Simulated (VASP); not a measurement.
Input of a VASP 6.6.1 run:

INCAR

```
SYSTEM = Ni
PREC     = Accurate       ! precision mode
ENCUT    = 600            ! plane-wave cutoff, eV
EDIFF    = 1E-7           ! SCF threshold, eV
ISMEAR   = 1              ! smearing method
SIGMA    = 0.1            ! smearing width, eV
LREAL    = .FALSE.        ! projectors in reciprocal space
LASPH    = .TRUE.         ! aspherical terms in the spheres
NELM     = 120            ! most SCF steps
ALGO     = Normal         ! electronic algorithm
ISIF     = 3              ! what is computed and relaxed
LWAVE    = .FALSE.        ! write WAVECAR
LCHARG   = .FALSE.        ! write CHGCAR
GGA      = PE             ! functional
IBRION   = 2              ! ionic algorithm
NSW      = 80             ! ionic steps
EDIFFG   = -0.005         ! ionic threshold
GGA_COMPAT= .FALSE.      
NELMIN   = 4
```

The input KPOINTS:

```
Automatic mesh
0
G
  19 19 19
  0 0 0
```

File POSCAR:

```
Ni
1.0
    0.0000000000      1.7375729000      1.7375729000
    1.7375729000      0.0000000000      1.7375729000
    1.7375729000      1.7375729000      0.0000000000
Ni
1
Direct
    0.0000000000      0.0000000000      0.0000000000
```

Potentials or basis: VASP PAW PBE potentials, release 64 (Ni).

The run is started by

```console
$ cat potpaw_PBE.64/Ni/POTCAR > POTCAR
$ mpirun -np 1 vasp_std > vasp.out
```

Question: What does it give for the relaxed cell?

Answer: a = 2.482 Å, b = 2.482 Å, c = 2.482 Å, α = 60.00°, β = 60.00°, γ = 60.00°.

Question: What does it give for the space group after relaxing (to 0.05 Å)?

Answer: Fm-3m (No. 225).

Question: What does it give for the relaxed volume?

Answer: 10.81 Å³/atom.

Question: What does it give for the band gap on the k mesh?

Answer: Zero (band 5 reaches 9.43 eV, above the bottom of band 6 at 8.47 eV).

Final structure:
```yaml
crystal:
  lattice:
    - [0.00000, 1.75522, 1.75522]
    - [1.75522, 0.00000, 1.75522]
    - [1.75522, 1.75522, 0.00000]
  atoms:
    - { symbol: Ni, position: [0.00000, 0.00000, 0.00000] }
```

Caveat: the run has no spin polarisation. Spin polarisation is off, so any magnetic state and its effect on volume and gap are missing.

Run time: the PBE cell relaxation behind this needed 51 s of wall time on one MPI rank of Intel Xeon Platinum 8488C (Sapphire Rapids). The host was shared with other jobs, which can slow a run.
